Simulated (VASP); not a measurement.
Wanted: the native input for a VASP 6.6.1 run.

| Quantity | Value |
| --- | --- |
| Task | relaxation of cell and atoms |
| Functional | PBEsol |
| Potentials or basis | VASP PAW PBE potentials, release 64 (Ti_sv, Co) |
| Cutoff | 600 eV |
| k mesh | 14 × 14 × 14 |
| Occupations | gaussian, width 0.1 eV |
| Spin | collinear spin, ferromagnetic start |
| Starting moments | [0.0, 1.09] μB |
| Dipole correction | no |
| Further INCAR settings | ALGO = Normal; EDIFF = 1e-06; IBRION = 2; EDIFFG = -0.005; NSW = 70; ISIF = 3 |

The structure of TiCo lies in POSCAR:

```
TiCo
1.0
    2.9855872876      0.0000000000      0.0000000000
    0.0000000000      2.9855872876      0.0000000000
    0.0000000000      0.0000000000      2.9855872876
Ti Co
1 1
Direct
    0.0000000000      0.0000000000      0.0000000000
    0.5000000000      0.5000000000      0.5000000000
```

These files were run (other wordings do the same):

INCAR

```
PREC = Accurate ; ENCUT = 600
EDIFF = 1E-6 ; ISMEAR = 0
SIGMA = 0.1 ; LREAL = False
LASPH = True ; NELM = 150
ALGO = Normal ; ISIF = 3
LWAVE = False ; LCHARG = False
ISPIN = 2 ; MAGMOM = 0 1.09
LORBIT = 11 ; LMAXMIX = 4
GGA = PS ; IBRION = 2
NSW = 70 ; EDIFFG = -0.005
```

KPOINTS

```
regular mesh
0
Gamma
  14 14 14
```

Potentials or basis: VASP PAW PBE potentials, release 64 (Ti_sv, Co).

Command:

```bash
$ cat potpaw_PBE.64/Ti_sv/POTCAR potpaw_PBE.64/Co/POTCAR > POTCAR
$ mpirun -np 1 vasp_std > vasp.out
```

Results of the run:

```yaml
Relaxed_volume: 12.64 Å³/atom
Relaxed_cell: a = 2.935 Å, b = 2.935 Å, c = 2.935 Å, α = 90.00°, β = 90.00°, γ = 90.00°
Space_group_after_relaxing_to_0.1_Å: Pm-3m (No. 221)
Energy_gained_by_relaxing: 18.0 meV/atom
Ionic_steps: 3
Pressure_after_relaxing: 0.0 GPa
Net_moment: 0.56 μB per cell
Site_moments: Ti -0.01; Co +0.59 μB
Valence_electrons_inside_the_program's_atomic_spheres: Ti 10.36; Co 8.38
```

Caveat: the PAW data sets were made with another functional, which shifts forces and pressure a little.

Wall time 100 s on 1 thread of Intel(R) Xeon(R) 6975P-C (Granite Rapids), on a shared host, peak memory 0.24 GiB.
